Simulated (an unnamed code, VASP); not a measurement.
## Two plane-wave programs on B3As5

```
B As
1.0
     4.53618    0.00000    0.00000
     0.00000    3.22463    0.00000
     0.00000    0.00000    8.85132
B As
3 5
Direct
  0.00000 0.50000 0.84218
  0.00000 0.50000 0.15782
  0.50000 0.50000 0.50000
  0.00000 0.00000 0.50000
  0.00000 0.00000 0.00000
  0.50000 0.50000 0.00000
  0.50000 0.00000 0.66832
  0.50000 0.00000 0.33168
```

Change from the starting cell: species swapped into the Ti3Al5 type (Pmmm, No. 47).

Alike in both runs: functional PBE; k mesh 4 × 4 × 2; occupations gaussian, width 0.2 eV; no spin polarisation.

The unnamed code relaxed the structure, and its values are those at the end. VASP's run is a single point on that final structure, the one shown.

|  | VASP | unnamed code |
| --- | --- | --- |
| version | VASP 6.6.1 | unnamed code |
| potentials or method | VASP PAW PBE potentials, release 64 (B, As) | scalar-relativistic, plane waves, PAW |
| plane-wave cutoff (eV) | 500 | 420 |
| valence electrons in the cell | 34 | 84 |

VASP gave:

- gap on the k mesh at the Fermi level (eV): none
- pressure (GPa): 0.4
- rms of the force components (eV/Å): 0.026

Task: Estimate the unnamed code's values.

Result: gap on the k mesh at the Fermi level (eV): none; pressure (GPa): 0.1; rms of the force components (eV/Å): 0.012.

A gap of «none» marks a metal or a gap that the smearing closes. VASP's potentials hold 34 valence electrons a cell and the unnamed code's 84, so a difference there can come from the potentials and not from the codes.

The k mesh is coarse, so the values compare programs but aren't converged.

How long it took:

- unnamed code: 102 s of wall time on 1 thread of an Intel Xeon 6975P-C (Granite Rapids), started by `dft run input.yaml --threads 1 --pin off --max-ram 2560MiB --backend cpu --events-out ev --progress --plain --runs-dir out`.

Each run was timed once on a shared host, so it is rough. The unnamed code's time covers its whole relaxation, of 17 steps. The unnamed code was a development build.
